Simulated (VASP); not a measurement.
# Na16H (a cell with a defect) in VASP: notebook

The runs below take Na16H (a cell with a defect) through relaxation of the atoms, single point, with r2SCAN+D3(BJ).

All numbers are computed with VASP 6.6.1; they aren't measurements. Logs are shortened: lines on timing, memory, paths and dates and some standing lists are left out, and cuts for length are marked.

### Step 1. The cell of the first run

The cell holds a defect, 17 atoms: a = 8.460 Å, b = 8.460 Å, c = 8.460 Å, α = 90.00°, β = 90.00°, γ = 90.00°.

### Step 2. Relaxation of the atoms, r2SCAN+D3(BJ)

Contents of POSCAR:

```
Na16H
1.0
    8.4600000000      0.0000000000      0.0000000000
    0.0000000000      8.4600000000      0.0000000000
    0.0000000000      0.0000000000      8.4600000000
Na H
16 1
Direct
    0.0000000000      0.0000000000      0.0000000000
    0.5000000000      0.0000000000      0.0000000000
    0.0000000000      0.5000000000      0.0000000000
    0.0000000000      0.0000000000      0.5000000000
    0.2500000000      0.2500000000      0.2500000000
    0.5000000000      0.5000000000      0.0000000000
    0.5000000000      0.0000000000      0.5000000000
    0.7500000000      0.2500000000      0.2500000000
    0.0000000000      0.5000000000      0.5000000000
    0.2500000000      0.7500000000      0.2500000000
    0.2500000000      0.2500000000      0.7500000000
    0.5000000000      0.5000000000      0.5000000000
    0.7500000000      0.7500000000      0.2500000000
    0.7500000000      0.2500000000      0.7500000000
    0.2500000000      0.7500000000      0.7500000000
    0.7500000000      0.7500000000      0.7500000000
    0.2507442000      0.1309895000      0.5021388000
```

Contents of INCAR.step1:

```
ALGO = Normal
EDIFF = 1E-4
ENCUT = 520
GGA = PE
ISMEAR = -1
KPAR = 2
LASPH = True
LCHARG = False
LREAL = Auto
LWAVE = True
NELM = 100
PREC = Accurate
SIGMA = 0.1
```

Contents of INCAR.step2:

```
ALGO = Normal
EDIFF = 1E-6
EDIFFG = -0.08
ENCUT = 520
IBRION = 2
ISIF = 2
ISMEAR = -1
ISTART = 1
IVDW = 12
KPAR = 2
LASPH = True
LCHARG = False
LMIXTAU = True
LREAL = Auto
LWAVE = False
METAGGA = R2SCAN
NELM = 100
NSW = 45
PREC = Accurate
SIGMA = 0.1
VDW_A1 = 0.49484001
VDW_A2 = 5.73083694
VDW_S6 = 1.0
VDW_S8 = 0.78981345
```

Contents of KPOINTS:

```
k-points
0
Gamma
  2 2 2
```

Potentials or basis: VASP PAW PBE potentials, release 64 (Na_pv, H).

Launch:

```sh
$ cat potpaw_PBE.64/Na_pv/POTCAR potpaw_PBE.64/H/POTCAR > POTCAR
$ cp INCAR.step1 INCAR
$ mpirun -np 4 vasp_std > vasp.out
$ cp INCAR.step2 INCAR
$ mpirun -np 4 vasp_std > vasp.out
```

OUTCAR:

```text
EDIFF = 1E-6
   EDIFFG = -0.08
   ENCUT = 520
   IBRION = 2
   ISIF = 2
   ISMEAR = -1
   ISTART = 1
   IVDW = 12
   LASPH = True
   LREAL = Auto
   METAGGA = R2SCAN
   NELM = 100
   NSW = 45
   PREC = Accurate
 IVDW          = 12

 ion  position               nearest neighbor table
   1  0.000  0.000  0.000-
   2  0.500  0.000  0.000-
   3  0.000  0.500  0.000-
   4  0.000  0.000  0.500-
   5  0.250  0.250  0.250-
   6  0.500  0.500  0.000-
[... 9 lines left out ...]
  16  0.750  0.750  0.750-
  17  0.251  0.131  0.502-

  LATTYP: Found a simple cubic cell.
 ALAT       =     8.4600000000

  Lattice vectors:

 A1 = (   8.4600000000,   0.0000000000,   0.0000000000)
 A2 = (   0.0000000000,   8.4600000000,   0.0000000000)
 A3 = (   0.0000000000,   0.0000000000,   8.4600000000)

Analysis of symmetry for initial positions (statically):
=====================================================================
 Subroutine PRICEL returns:
 Original cell was already a primitive cell.

 Routine SETGRP: Setting up the symmetry group for a
 simple cubic supercell.

 Subroutine GETGRP returns: Found  1 space group operations
 (whereof  1 operations were pure point group operations)
 out of a pool of 48 trial point group operations.

The static configuration has the point symmetry C_1 .

Analysis of symmetry for dynamics (positions and initial velocities):
=====================================================================
 Subroutine PRICEL returns:
 Original cell was already a primitive cell.

 Routine SETGRP: Setting up the symmetry group for a
 simple cubic supercell.

 Subroutine GETGRP returns: Found  1 space group operations
 (whereof  1 operations were pure point group operations)
 out of a pool of 48 trial point group operations.

The dynamic configuration has the point symmetry C_1 .

 Subroutine INISYM returns: Found  1 space group operations
 (whereof  1 operations are pure point group operations),
 and found     1 'primitive' translations

----------------------------------------------------------------------------------------

                                     Primitive cell

  volume of cell :     605.4957

  direct lattice vectors                    reciprocal lattice vectors
     8.460000000  0.000000000  0.000000000     0.118203310  0.000000000  0.000000000
     0.000000000  8.460000000  0.000000000     0.000000000  0.118203310  0.000000000
     0.000000000  0.000000000  8.460000000     0.000000000  0.000000000  0.118203310

  length of vectors
     8.460000000  8.460000000  8.460000000     0.118203310  0.118203310  0.118203310

  position of ions in fractional coordinates (direct lattice)
     0.000000000  0.000000000  0.000000000
     0.500000000  0.000000000  0.000000000
     0.000000000  0.500000000  0.000000000
     0.000000000  0.000000000  0.500000000
     0.250000000  0.250000000  0.250000000
     0.500000000  0.500000000  0.000000000
[... 9 lines left out ...]
     0.750000000  0.750000000  0.750000000
     0.250744200  0.130989500  0.502138800

  ion indices of the primitive-cell ions
   primitive index   ion index
                 1           1
                 2           2
                 3           3
                 4           4
                 5           5
                 6           6
[... 9 lines left out ...]
                16          16
                17          17

----------------------------------------------------------------------------------------

 KPOINTS: k-points

Automatic generation of k-mesh.
 Grid dimensions read from file:
 generate k-points for:    2    2    2

 Generating k-lattice:

  Cartesian coordinates                     Fractional coordinates (reciprocal lattice)
     0.059101655  0.000000000  0.000000000     0.500000000  0.000000000  0.000000000
     0.000000000  0.059101655  0.000000000     0.000000000  0.500000000  0.000000000
     0.000000000  0.000000000  0.059101655     0.000000000  0.000000000  0.500000000

  Length of vectors
     0.059101655  0.059101655  0.059101655

  Shift w.r.t. Gamma in fractional coordinates (k-lattice)
     0.000000000  0.000000000  0.000000000

 Subroutine IBZKPT returns following result:
 ===========================================

 Found      8 irreducible k-points:

 Following reciprocal coordinates:
            Coordinates               Weight
  0.000000  0.000000  0.000000      1.000000
  0.500000  0.000000  0.000000      1.000000
  0.000000  0.500000  0.000000      1.000000
  0.000000  0.000000  0.500000      1.000000
  0.500000  0.500000  0.000000      1.000000
  0.000000  0.500000  0.500000      1.000000
  0.500000  0.000000  0.500000      1.000000
  0.500000  0.500000  0.500000      1.000000
   k-points           NKPTS =      8   k-points in BZ     NKDIM =      8   number of bands    NBANDS=     68
   number of dos      NEDOS =    301   number of ions     NIONS =     17
   total plane-waves  NPLWV = 262144
   dimension x,y,z NGX =    64 NGY =   64 NGZ =   64
   dimension x,y,z NGXF=   128 NGYF=  128 NGZF=  128
   ions per type =              16   1
   NGX,Y,Z   is equivalent  to a cutoff of  12.58, 12.58, 12.58 a.u.
   NGXF,Y,Z  is equivalent  to a cutoff of  25.15, 25.15, 25.15 a.u.
 SYSTEM =  unknown system
   PREC   = accura    normal or accurate (medium, high low for compatibility)
   ISTART =      1    job   : 0-new  1-cont  2-samecut
   ICHARG =      0    charge: 1-file 2-atom 10-const
   ISPIN  =      1    spin polarized calculation?
   LNONCOLLINEAR =      F non collinear calculations
   LSORBIT =      F    spin-orbit coupling
   LASPH  =      T    aspherical Exc in radial PAW
   ENCUT  =  520.0 eV  38.22 Ry    6.18 a.u.  15.73 15.73 15.73*2*pi/ulx,y,z
   NELM   =    100;   NELMIN=  2; NELMDL=  0     # of ELM steps
   EDIFF  = 0.1E-05   stopping-criterion for ELM
   LREAL  =      T    real-space projection
   EDIFFG = -.8E-01   stopping-criterion for IOM
   NSW    =     45    number of steps for IOM
   IBRION =      2    ionic relax: 0-MD 1-quasi-New 2-CG
   NFREE  =      1    steps in history (QN), initial steepest desc. (CG)
   ISIF   =      2    stress and relaxation
   ISYM   =      2    0-nonsym 1-usesym 2-fastsym
   POTIM  = 0.5000    time-step for ionic-motion
   TEBEG  =    0.0;   TEEND  =   0.0 temperature during run
   PSTRESS=    0.0 pullay stress
   NELECT =     113.0000    total number of electrons
   NUPDOWN=      -1.0000    fix difference up-down
   EMIN   =  10.00;   EMAX   =-10.00  energy-range for DOS
   EFERMI =   0.00;   METHOD = LEGACY
   ISMEAR =    -1;   SIGMA  =   0.10  broadening in eV -4-tet -1-fermi 0-gaus
   EFERMI_NEDOS =   21; number of points for ismear=-14 and -15
   IALGO  =     38    algorithm
   IMIX   =      4    mixing-type and parameters
     AMIX     =   0.40;   BMIX     =  1.00
     AMIX_MAG =   1.60;   BMIX_MAG =  1.00
  volume/ion in A,a.u.               =      35.62       240.36
  Fermi-wavevector in a.u.,A,eV,Ry     =   0.935543  1.767921 11.908383  0.875241
  Thomas-Fermi vector in A             =   2.062462
   LORBIT       =      0    0 simple, 1 ext, 2 COOP (PROOUT), +10 PAW based schemes
   METAGGA = R2SCAN    functional components
   LHFCALC =     F    Hartree Fock is set to
   AEXX    =    0.0000 exact exchange contribution
   IVDW    =    12    specifies the selected vdW correction
   LEPSILON=     F    determine dielectric tensor
   LRPA    =     F    only Hartree local field effects (RPA)
 conjugate gradient relaxation of ions
 non-spin polarized calculation
  energy-cutoff  :      520.00
  volume of cell :      605.50
 maximum number of plane-waves:     16384
 NGX is ok and might be reduce to    64

--------------------------------------- Ionic step        1  -------------------------------------------

 number of electron     112.9999963 magnetization

 Free energy of the ion-electron system (eV)
  ---------------------------------------------------
  ext. energy  EPLUGINS =         0.00000000
  ---------------------------------------------------
  free energy    TOTEN  =       -60.15107063 eV

  energy without entropy =      -59.76622839  energy(sigma->0) =      -59.95864951

------------------------ aborting loop because EDIFF is reached ----------------------------------------

 Edisp (eV)   -1.15137

 E8    (eV) :    -0.4428

  FORCE on cell =-STRESS in cart. coord.  units (eV):
  Direction    XX          YY          ZZ          XY          YZ          ZX
  --------------------------------------------------------------------------------------
  -------------------------------------------------------------------------------------
  Total      -1.78812    -1.74466    -1.67773    -0.00642     0.02099    -0.00020
  in kB      -4.73147    -4.61648    -4.43937    -0.01699     0.05555    -0.00052
  external pressure =       -4.60 kB  Pullay stress =        0.00 kB

 VOLUME and BASIS-vectors are now :
 -----------------------------------------------------------------------------
  energy-cutoff  :      520.00
  volume of cell :      605.50
      direct lattice vectors                 reciprocal lattice vectors
     8.460000000  0.000000000  0.000000000     0.118203310  0.000000000  0.000000000
     0.000000000  8.460000000  0.000000000     0.000000000  0.118203310  0.000000000
     0.000000000  0.000000000  8.460000000     0.000000000  0.000000000  0.118203310
[... 128 lines left out ...]
      6.34502      6.34423      6.34755         0.000257      0.005399      0.010438
      2.12014      1.10393      4.24365        -0.005142     -0.018658     -0.016211
 -----------------------------------------------------------------------------------
    total drift:                               -0.000807     -0.022640     -0.018058

  FREE ENERGIE OF THE ION-ELECTRON SYSTEM (eV)
  ---------------------------------------------------
  free  energy   TOTEN  =       -61.3224810567 eV

  energy  without entropy=      -60.9366832257  energy(sigma->0) =      -61.12958214

--------------------------------------- Ionic step        4  -------------------------------------------

 number of electron     112.9999968 magnetization

 Free energy of the ion-electron system (eV)
  ---------------------------------------------------
  ext. energy  EPLUGINS =         0.00000000
  ---------------------------------------------------
  free energy    TOTEN  =       -60.18822952 eV

  energy without entropy =      -59.80150842  energy(sigma->0) =      -59.99486897

 E-fermi :   0.1688     XC(G=0):  -6.8683

 val. band max:       -0.0130973276   @ k =   0.0000   0.0000   0.0000
 cond. band min:       0.2235144517   @ k =   0.5000   0.5000   0.0000
 fundamental gap:      0.2366117793
 Fermi energy:         0.1687526139

 k-point     1 :       0.0000    0.0000    0.0000
  band No.  band energies     occupation
      1     -25.8148      2.00000
      2     -25.8117      2.00000
      3     -25.8047      2.00000
      4     -25.8025      2.00000
      5     -25.8021      2.00000
      6     -25.7992      2.00000
[... 587 lines left out ...]
      8.45379      4.23214      0.00016        -0.007235     -0.012480      0.001386
      0.07122      0.04584      4.23081         0.046089      0.031253      0.000688
      2.11526      2.07607      2.17954         0.000107     -0.033984      0.031309
      4.23628      4.23217      0.00016         0.007989     -0.012341      0.001379
[... 9 lines left out ...]
      6.34504      6.34307      6.35139         0.000498      0.016804      0.005097
      2.11841      1.09758      4.23698        -0.002964     -0.012828     -0.003788
 -----------------------------------------------------------------------------------
    total drift:                               -0.002928     -0.019672     -0.001939

  FREE ENERGIE OF THE ION-ELECTRON SYSTEM (eV)
  ---------------------------------------------------
  free  energy   TOTEN  =       -61.3395277451 eV

  energy  without entropy=      -60.9528066496  energy(sigma->0) =      -61.14616720

 reached required accuracy - stopping structural energy minimisation
```

Run time: 14 min. Hardware: 4 MPI ranks of Intel Xeon 6975P-C (Granite Rapids), shared host; peak memory 0.49 GiB.

Results:

- Free energy: -61.3395 eV
- Energy gained by relaxing: 2.2 meV/atom
- Ionic steps: 4
- Pressure after relaxing: -0.4 GPa
- Largest force after relaxing: 0.059 eV/Å
- Band gap on the k mesh: zero (an odd number of electrons rules out a gap without spin polarisation)
- Dispersion energy per atom: -0.068 eV

Forces on the atoms (eV/Å):
```
Na  -0.014 -0.021  0.002
Na   0.014 -0.021  0.002
Na  -0.007 -0.012  0.001
Na   0.046  0.031  0.001
Na   0.000 -0.034  0.031
Na   0.008 -0.012  0.001
Na  -0.047  0.035  0.001
Na   0.001  0.022 -0.016
Na  -0.007  0.056  0.000
Na   0.000 -0.057 -0.012
Na   0.000 -0.027 -0.038
Na   0.006  0.056  0.000
Na   0.000  0.017 -0.004
Na   0.001  0.022  0.016
Na   0.000 -0.058  0.012
Na   0.000  0.017  0.005
H   -0.003 -0.013 -0.004
```

The path:
| step | energy change (eV) | largest force (eV/Å) | pressure (GPa) |
| --- | --- | --- | --- |
| 1 | 0.0000 | 0.1756 | -0.46 |
| 2 | -0.0055 | 0.1888 | -0.45 |
| 3 | -0.0200 | 0.0980 | -0.42 |
| 4 | -0.0371 | 0.0593 | -0.37 |

Final structure:
```
CELL_PARAMETERS angstrom
8.46000 0.00000 0.00000
0.00000 8.46000 0.00000
0.00000 0.00000 8.46000
ATOMIC_POSITIONS crystal
Na 0.99909 0.99915 0.00007
Na 0.50091 0.99916 0.00007
Na 0.99927 0.50025 0.00002
Na 0.00842 0.00542 0.50010
Na 0.25003 0.24540 0.25763
Na 0.50074 0.50026 0.00002
Na 0.49184 0.00529 0.50009
Na 0.75002 0.25080 0.24907
Na 0.99985 0.50130 0.49999
Na 0.25000 0.74833 0.24957
Na 0.25003 0.24587 0.74340
Na 0.50011 0.50126 0.49999
Na 0.75001 0.74978 0.24927
Na 0.75002 0.25079 0.75093
Na 0.25000 0.74842 0.75033
Na 0.75001 0.74977 0.75075
H 0.25040 0.12974 0.50083
```

Levels at points of the mesh, in eV from the Fermi level:
```tsv
k point	band 53	band 54	band 55	band 56	band 57	band 58	band 59	band 60
(0.00, 0.00, 0.00)	-1.03	-1.03	-0.99	-0.18	0.83	0.85	0.86	0.86
(0.50, 0.00, 0.00)	-0.49	-0.48	-0.48	-0.47	-0.46	-0.44	0.56	1.38
(0.00, 0.50, 0.00)	-0.48	-0.48	-0.48	-0.47	-0.47	-0.44	0.51	1.37
(0.00, 0.00, 0.50)	-0.49	-0.48	-0.48	-0.48	-0.46	-0.45	0.57	1.38
(0.50, 0.50, 0.00)	-1.29	0.05	0.06	0.06	0.06	0.06	0.08	0.08
(0.00, 0.50, 0.50)	-1.29	0.06	0.06	0.06	0.06	0.07	0.07	0.08
(0.50, 0.00, 0.50)	-1.31	0.06	0.07	0.07	0.07	0.07	0.08	0.08
(0.50, 0.50, 0.50)	-1.60	-1.58	-1.56	-1.55	0.14	2.38	2.40	2.41
```

Caveat: the k points lie up to 0.37 Å⁻¹ apart, too coarse for converged energies and pressures of a metal; the PAW data sets were made with another functional, which shifts forces and pressure a little; the relaxation stopped at a loose force limit of 0.08 eV/Å, so its end isn't a converged minimum.

### Step 3. Single point, r2SCAN+D3(BJ)

Contents of POSCAR:

```
Na16H
1.0
    8.4600000000      0.0000000000      0.0000000000
    0.0000000000      8.4600000000      0.0000000000
    0.0000000000      0.0000000000      8.4600000000
Na H
16 1
Direct
    0.0002900591     -0.0020057787      0.0002416356
    0.4997971116     -0.0019794184      0.0002416753
   -0.0004810704      0.4963880532      0.0001640204
    0.0131353883      0.0087124437      0.4999730385
    0.2499885397      0.2425482056      0.2597630882
    0.5005773897      0.4963693229      0.0001642052
    0.4870804900      0.0085899860      0.4999726510
    0.7500848801      0.2516531028      0.2505212683
   -0.0011997095      0.5055829673      0.5001212921
    0.2500357747      0.7433638810      0.2480095157
    0.2499883079      0.2428759580      0.7408838915
    0.5011865034      0.5054668698      0.5001216467
    0.7500485765      0.7542445437      0.2506985955
    0.7500851644      0.2515792638      0.7497466233
    0.2500363764      0.7436402026      0.7520306090
    0.7500488964      0.7542943341      0.7495969008
    0.2500415219      0.1296655628      0.4998881428
```

Contents of INCAR.step1:

```
  PREC = Accurate
  ENCUT = 520
  ISMEAR = -1
  SIGMA = 0.1
  LREAL = Auto
  LASPH = T
  NELM = 60
  NBANDS = 70
  GGA = PE
  ALGO = Normal
  EDIFF = 1E-4
  LWAVE = T
  LCHARG = F
```

Contents of INCAR.step2:

```
  PREC = Accurate
  ENCUT = 520
  EDIFF = 1E-6
  ISMEAR = -1
  SIGMA = 0.1
  LREAL = Auto
  LASPH = T
  NELM = 60
  ALGO = Normal
  ISIF = 2
  LWAVE = F
  LCHARG = F
  METAGGA = R2SCAN
  LMIXTAU = T
  IVDW = 12
  VDW_S6 = 1.0
  VDW_S8 = 0.78981345
  VDW_A1 = 0.49484001
  VDW_A2 = 5.73083694
  NBANDS = 70
  ISTART = 1
```

Contents of KPOINTS:

```
Automatic mesh
0
Gamma
  2 2 2
```

Potentials or basis: VASP PAW PBE potentials, release 64 (Na_pv, H).

Launch:

```sh
$ cat potpaw_PBE.64/Na_pv/POTCAR potpaw_PBE.64/H/POTCAR > POTCAR
$ cp INCAR.step1 INCAR
$ mpirun -np 1 vasp_std > vasp.out
$ cp INCAR.step2 INCAR
$ mpirun -np 1 vasp_std > vasp.out
```

It took 25 min on 1 thread of Oxide Virtual Turin-like, shared host; peak memory 0.72 GiB.

It converged, with:

```yaml
Free_energy: -61.3486 eV
Pressure: -0.3 GPa
Largest_force: 0.039 eV/Å
Band_gap_on_the_k_mesh: zero (an odd number of electrons rules out a gap without spin polarisation)
Dispersion_energy_per_atom: -0.068 eV
```

Forces on the atoms (eV/Å):
```
Na   0.009 -0.019  0.001
Na  -0.009 -0.020  0.001
Na   0.002  0.000 -0.001
Na  -0.019 -0.034  0.002
Na   0.001  0.025  0.004
Na  -0.003 -0.001 -0.002
Na   0.018 -0.032  0.002
Na   0.001  0.017  0.014
Na   0.001  0.007 -0.001
Na   0.000 -0.013 -0.010
Na   0.000  0.033 -0.010
Na  -0.001  0.010 -0.001
Na  -0.001  0.013 -0.007
Na   0.001  0.019 -0.010
Na   0.000 -0.018  0.006
Na   0.000  0.015  0.005
H    0.002 -0.002  0.008
```

Levels at points of the mesh, in eV from the Fermi level:
```csv
k point,band 54,band 55,band 56,band 57,band 58,band 59
"(0.00, 0.00, 0.00)",-1.03,-0.98,-0.18,0.83,0.86,0.86
"(0.50, 0.00, 0.00)",-0.49,-0.47,-0.47,-0.46,-0.43,0.55
"(0.00, 0.50, 0.00)",-0.48,-0.48,-0.47,-0.47,-0.44,0.50
"(0.00, 0.00, 0.50)",-0.48,-0.47,-0.47,-0.45,-0.44,0.56
"(0.50, 0.50, 0.00)",0.05,0.06,0.06,0.06,0.06,0.08
"(0.00, 0.50, 0.50)",0.05,0.06,0.06,0.06,0.06,0.08
"(0.50, 0.00, 0.50)",0.07,0.07,0.07,0.07,0.07,0.08
"(0.50, 0.50, 0.50)",-1.57,-1.56,-1.55,0.11,2.38,2.41
```

Caveat: the k points lie up to 0.37 Å⁻¹ apart, too coarse for converged energies and pressures of a metal; the PAW data sets were made with another functional, which shifts forces and pressure a little.

The gap in the log of VASP goes by the Fermi energy; the results here count the filled bands.